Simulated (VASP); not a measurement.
# CoC2 (Fm-3m) in VASP: single point with r2SCAN

Aim: the single point of CoC2 with r2SCAN.

Everything below comes from runs of VASP 6.6.1. Logs are shortened: lines on timing, memory, paths and dates and some standing lists are left out, and cuts for length are marked.

### 1 The cell of the first run

Symmetry: Fm-3m, No. 225, cubic system. The conventional cell has a = 4.472 Å, b = 4.472 Å, c = 4.472 Å, α = 90.00°, β = 90.00°, γ = 90.00°. Co (site symmetry m-3m) has 8 C at 1.94 Å within 2.6 Å. Within 2.6 Å of C (site symmetry -43m) lie 4 Co at 1.94 Å and 6 C at 2.24 Å.

### 2 Single point, r2SCAN

Input file POSCAR:

```
CoC2
1.0
    0.0000000000      2.2360300000      2.2360300000
    2.2360300000      0.0000000000      2.2360300000
    2.2360300000      2.2360300000      0.0000000000
Co C
1 2
Direct
    0.0000000000      0.0000000000      0.0000000000
    0.2500000000      0.2500000000      0.2500000000
    0.7500000000      0.7500000000      0.7500000000
```

Input file INCAR.step1:

```
SYSTEM = CoC2
PREC = Accurate
ENCUT = 660
ISMEAR = -1
SIGMA = 0.0965
LREAL = .False.
LASPH = .True.
NELM = 120
NBANDS = 16
GGA = PE
ALGO = Normal
EDIFF = 1E-5
LWAVE = .True.
LCHARG = .False.
GGA_COMPAT = .False.
```

Input file INCAR.step2:

```
SYSTEM = CoC2
PREC = Accurate
ENCUT = 660
EDIFF = 1E-6
ISMEAR = -1
SIGMA = 0.0965
LREAL = .False.
LASPH = .True.
NELM = 120
ALGO = Normal
ISIF = 2
LWAVE = .False.
LCHARG = .False.
METAGGA = R2SCAN
LMIXTAU = .True.
NBANDS = 16
ISTART = 1
GGA_COMPAT = .False.
```

Input file KPOINTS:

```
regular mesh
0
Gamma
  13 13 13
  0 0 0
```

Potentials or basis: VASP PAW PBE potentials, release 64 (Co, C).

The run is started by

```bash
cat potpaw_PBE.64/Co/POTCAR potpaw_PBE.64/C/POTCAR > POTCAR
cp INCAR.step1 INCAR
mpirun -np 1 vasp_std > vasp.out
cp INCAR.step2 INCAR
mpirun -np 1 vasp_std > vasp.out
```

OUTCAR:

```text
SYSTEM = CoC2
   PREC = Accurate
   ENCUT = 660
   EDIFF = 1E-6
   ISMEAR = -1
   LREAL = .False.
   LASPH = .True.
   NELM = 120
   ISIF = 2
   METAGGA = R2SCAN
   ISTART = 1

 ion  position               nearest neighbor table
   1  0.000  0.000  0.000-   2 1.94   3 1.94   3 1.94   3 1.94   3 1.94   2 1.94   2 1.94   2 1.94

   2  0.250  0.250  0.250-   1 1.94   1 1.94   1 1.94   1 1.94
   3  0.750  0.750  0.750-   1 1.94   1 1.94   1 1.94   1 1.94

  LATTYP: Found a face centered cubic cell.
 ALAT       =     4.4720600000

  Lattice vectors:

 A1 = (   0.0000000000,   2.2360300000,   2.2360300000)
 A2 = (   2.2360300000,   0.0000000000,   2.2360300000)
 A3 = (   2.2360300000,   2.2360300000,   0.0000000000)

Analysis of symmetry for initial positions (statically):
=====================================================================
 Subroutine PRICEL returns:
 Original cell was already a primitive cell.

 Routine SETGRP: Setting up the symmetry group for a
 face centered cubic supercell.

 Subroutine GETGRP returns: Found 48 space group operations
 (whereof 48 operations were pure point group operations)
 out of a pool of 48 trial point group operations.

The static configuration has the point symmetry O_h .

Analysis of symmetry for dynamics (positions and initial velocities):
=====================================================================
 Subroutine PRICEL returns:
 Original cell was already a primitive cell.

 Routine SETGRP: Setting up the symmetry group for a
 face centered cubic supercell.

 Subroutine GETGRP returns: Found 48 space group operations
 (whereof 48 operations were pure point group operations)
 out of a pool of 48 trial point group operations.

The dynamic configuration has the point symmetry O_h .

 Subroutine INISYM returns: Found 48 space group operations
 (whereof 48 operations are pure point group operations),
 and found     1 'primitive' translations

----------------------------------------------------------------------------------------

                                     Primitive cell

  volume of cell :      22.3595

  direct lattice vectors                    reciprocal lattice vectors
     0.000000000  2.236030000  2.236030000    -0.223610596  0.223610596  0.223610596
     2.236030000  0.000000000  2.236030000     0.223610596 -0.223610596  0.223610596
     2.236030000  2.236030000  0.000000000     0.223610596  0.223610596 -0.223610596

  length of vectors
[... 85 lines left out ...]
   LREAL  =      F    real-space projection
   EDIFFG = 0.1E-04   stopping-criterion for IOM
   NSW    =      0    number of steps for IOM
   IBRION =     -1    ionic relax: 0-MD 1-quasi-New 2-CG
   NFREE  =      0    steps in history (QN), initial steepest desc. (CG)
   ISIF   =      2    stress and relaxation
   ISYM   =      2    0-nonsym 1-usesym 2-fastsym
   POTIM  = 0.5000    time-step for ionic-motion
   TEBEG  =    0.0;   TEEND  =   0.0 temperature during run
   PSTRESS=    0.0 pullay stress
   NELECT =      17.0000    total number of electrons
   NUPDOWN=      -1.0000    fix difference up-down
   EMIN   =  10.00;   EMAX   =-10.00  energy-range for DOS
   EFERMI =   0.00;   METHOD = LEGACY
   ISMEAR =    -1;   SIGMA  =   0.10  broadening in eV -4-tet -1-fermi 0-gaus
   EFERMI_NEDOS =   21; number of points for ismear=-14 and -15
   IALGO  =     38    algorithm
   IMIX   =      4    mixing-type and parameters
     AMIX     =   0.40;   BMIX     =  1.00
     AMIX_MAG =   1.60;   BMIX_MAG =  1.00
  volume/ion in A,a.u.               =       7.45        50.30
  Fermi-wavevector in a.u.,A,eV,Ry     =   1.494182  2.823595 30.376095  2.232580
  Thomas-Fermi vector in A             =   2.606488
   LORBIT       =      0    0 simple, 1 ext, 2 COOP (PROOUT), +10 PAW based schemes
   METAGGA = R2SCAN    functional components
   LHFCALC =     F    Hartree Fock is set to
   AEXX    =    0.0000 exact exchange contribution
   IVDW    =     0    specifies the selected vdW correction
   LEPSILON=     F    determine dielectric tensor
   LRPA    =     F    only Hartree local field effects (RPA)
 non-spin polarized calculation
  energy-cutoff  :      660.00
  volume of cell :       22.36
 maximum number of plane-waves:       887
   NGX = 13   NGY = 13   NGZ = 13

 number of electron      17.0000000 magnetization

 Free energy of the ion-electron system (eV)
  ---------------------------------------------------
  ext. energy  EPLUGINS =         0.00000000
  ---------------------------------------------------
  free energy    TOTEN  =       -27.59602710 eV

  energy without entropy =      -27.56073931  energy(sigma->0) =      -27.57838320

 E-fermi :   9.9043     XC(G=0): -14.4933

 val. band max:        9.8809482376   @ k =   0.3077   0.0769   0.0000
 cond. band min:       9.9469549746   @ k =   0.3846   0.3077   0.0769
 fundamental gap:      0.0660067370
 Fermi energy:         9.9042801394

 k-point     1 :       0.0000    0.0000    0.0000
  band No.  band energies     occupation
      1      -7.8168      2.00000
      2       3.1295      2.00000
      3       3.1295      2.00000
      4       3.1295      2.00000
      5       6.1408      2.00000
      6       7.6532      2.00000
[... 433 lines left out ...]
      3       3.7593      2.00000
      4       4.1979      2.00000
      5       5.7513      2.00000
      6       7.6720      2.00000
[... 8 lines left out ...]
     15      27.8308      0.00000
     16      30.3321      0.00000

 [... further k-points ...]

------------------------ aborting loop because EDIFF is reached ----------------------------------------

  FORCE on cell =-STRESS in cart. coord.  units (eV):
  Direction    XX          YY          ZZ          XY          YZ          ZX
  --------------------------------------------------------------------------------------
  -------------------------------------------------------------------------------------
  Total        2.7120743      2.7120743      2.7120743      0.0000000     -0.0000000      0.0000000
  in kB      194.3342270    194.3342270    194.3342270      0.0000000     -0.0000000      0.0000000
  external PRESSURE =     194.3342270 kB  Pullay stress =       0.0000000 kB

 VOLUME and BASIS-vectors are now :
 -----------------------------------------------------------------------------
  energy-cutoff  :      660.00
  volume of cell :       22.36
      direct lattice vectors                 reciprocal lattice vectors
     0.000000000  2.236030000  2.236030000    -0.223610596  0.223610596  0.223610596
     2.236030000  0.000000000  2.236030000     0.223610596 -0.223610596  0.223610596
     2.236030000  2.236030000  0.000000000     0.223610596  0.223610596 -0.223610596

 POSITION                                       TOTAL-FORCE (eV/Angst)
 -----------------------------------------------------------------------------------
      0.00000      0.00000      0.00000        -0.000000     -0.000000      0.000000
      1.11801      1.11801      1.11801         0.000000      0.000000      0.000000
      3.35405      3.35405      3.35405        -0.000000     -0.000000     -0.000000
 -----------------------------------------------------------------------------------
    total drift:                               -0.000000     -0.000000      0.000000

  FREE ENERGIE OF THE ION-ELECTRON SYSTEM (eV)
  ---------------------------------------------------
  free  energy   TOTEN  =       -27.5960270962 eV

  energy  without entropy=      -27.5607393093  energy(sigma->0) =      -27.57838320
```

OUTCAR.step1:

```text
SYSTEM = CoC2
   PREC = Accurate
   ENCUT = 660
   ISMEAR = -1
   LREAL = .False.
   LASPH = .True.
   NELM = 120
[... 679 lines left out ...]
      0.00000      0.00000      0.00000         0.000000     -0.000000     -0.000000
      1.11801      1.11801      1.11801        -0.000000     -0.000000      0.000000
      3.35405      3.35405      3.35405         0.000000      0.000000     -0.000000
 -----------------------------------------------------------------------------------
    total drift:                               -0.000000     -0.000000      0.000000

  FREE ENERGIE OF THE ION-ELECTRON SYSTEM (eV)
  ---------------------------------------------------
  free  energy   TOTEN  =       -20.2753322048 eV

  energy  without entropy=      -20.2395723794  energy(sigma->0) =      -20.25745229
```

OSZICAR.step1:

```text
N       E                     dE             d eps       ncg     rms          rms(c)
DAV:   1     0.844379780081E+02    0.84438E+02   -0.87563E+03  2736   0.144E+03
DAV:   2    -0.189929252829E+02   -0.10343E+03   -0.89619E+02  3064   0.269E+02
DAV:   3    -0.248165524452E+02   -0.58236E+01   -0.55596E+01  3248   0.649E+01
DAV:   4    -0.249065572661E+02   -0.90005E-01   -0.89781E-01  3560   0.827E+00
DAV:   5    -0.249086537765E+02   -0.20965E-02   -0.20965E-02  3408   0.125E+00    0.291E+01
DAV:   6    -0.421853562414E+02   -0.17277E+02   -0.61468E+01  2720   0.212E+02    0.491E+01
DAV:   7    -0.208115476073E+02    0.21374E+02   -0.27235E+01  2952   0.147E+02    0.669E+00
DAV:   8    -0.202683267968E+02    0.54322E+00   -0.34400E+00  3488   0.317E+01    0.287E+00
DAV:   9    -0.202856097252E+02   -0.17283E-01   -0.49556E-01  3280   0.799E+00    0.119E+00
DAV:  10    -0.202781092620E+02    0.75005E-02   -0.11499E-02  3800   0.163E+00    0.568E-01
DAV:  11    -0.202754797098E+02    0.26296E-02   -0.90263E-03  3424   0.729E-01    0.170E-01
DAV:  12    -0.202753612112E+02    0.11850E-03   -0.18686E-04  3464   0.173E-01    0.851E-02
DAV:  13    -0.202753325973E+02    0.28614E-04   -0.52981E-05  3752   0.141E-01    0.979E-03
DAV:  14    -0.202753322048E+02    0.39250E-06   -0.73319E-06  2336   0.438E-02
   1 F= -.20275332E+02 E0= -.20257452E+02  d E =-.357598E-01
```

It took 2.1 min on 1 thread of Intel Xeon Platinum 8488C (Sapphire Rapids), shared host; peak memory 0.19 GiB.

What came out:

| Item | Value |
| --- | --- |
| Free energy | -27.5960 eV |
| Pressure | 19.4 GPa |
| Band gap on the k mesh | zero (an odd number of electrons rules out a gap without spin polarisation) |

Levels at points of the mesh, in eV from the Fermi level:
```csv
k point,band 6,band 7,band 8,band 9,band 10,band 11,band 12,band 13
"(0.00, 0.00, 0.00)",-2.25,-2.25,3.47,3.47,3.47,4.31,4.31,4.31
```

Caveat: the cell stands under pressure; the PAW data sets were made with another functional, which shifts forces and pressure a little; the run has no spin polarisation. Spin polarisation is off, so any magnetic state and its effect on volume and gap are missing.
